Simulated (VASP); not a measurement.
CdAg: single point with LDA

Crystal: CdAg.

```
CELL_PARAMETERS angstrom
2.95644 1.70690 9.36107
-2.95644 1.70690 9.36107
0.00000 -1.70690 4.68053
ATOMIC_POSITIONS crystal
Cd 0.23746 0.24475 0.53722
Cd 0.25183 0.74989 0.49991
Cd 0.74081 0.26015 0.50323
Cd 0.75771 0.74885 0.48617
Ag 0.99563 0.00240 0.01354
Ag 0.00574 0.51268 0.97663
Ag 0.49874 0.98502 0.02693
Ag 0.51166 0.48254 0.00239
```

```
Program             : VASP 6.6.1
Task                : single point
Functional          : LDA
Potentials or basis : VASP PAW LDA potentials, release 64 (Cd, Ag)
Cutoff              : 400 eV
k mesh              : 2 × 2 × 3
Occupations         : fermi-dirac, width 0.1 eV
Spin                : no spin polarisation
```

```
Pressure               : -1.4 GPa
Largest force          : 0.383 eV/Å
Band gap on the k mesh : zero (bands 46 and 47 overlap by 1.50 eV)
```

Forces in eV/Å, atoms in the order of the input:
```
Cd   0.160  0.347  0.027
Cd   0.038 -0.057 -0.004
Cd   0.199 -0.135 -0.116
Cd  -0.213 -0.102  0.081
Ag   0.081  0.070 -0.170
Ag   0.196 -0.203 -0.207
Ag  -0.162  0.159  0.170
Ag  -0.298 -0.080  0.218
```

Stress tensor (GPa, compression positive):
```
 1.34 -0.03 -0.08
-0.03 -0.20  2.60
-0.08  2.60 -5.42
```

Levels at points of the mesh, in eV from the Fermi level:
| k point | band 44 | band 45 | band 46 | band 47 | band 48 | band 49 |
| --- | --- | --- | --- | --- | --- | --- |
| (0.00, 0.00, 0.00) | -1.20 | -1.17 | -0.25 | -0.22 | 0.55 | 1.36 |
| (0.50, 0.00, 0.00) | -1.67 | 0.72 | 0.96 | 1.86 | 1.95 | 3.53 |
| (0.00, 0.50, 0.00) | -1.70 | 0.82 | 0.86 | 1.79 | 2.02 | 3.63 |
| (0.50, 0.50, 0.00) | -1.93 | -0.35 | -0.34 | 4.06 | 4.12 | 4.22 |

Wall time 91 s on 1 thread of AMD EPYC 7R43 64-Core Processor (Zen 3) (shared host), peak memory 0.27 GiB.

Caveat: the k points lie up to 0.62 Å⁻¹ apart, too coarse for converged energies and pressures of a metal.
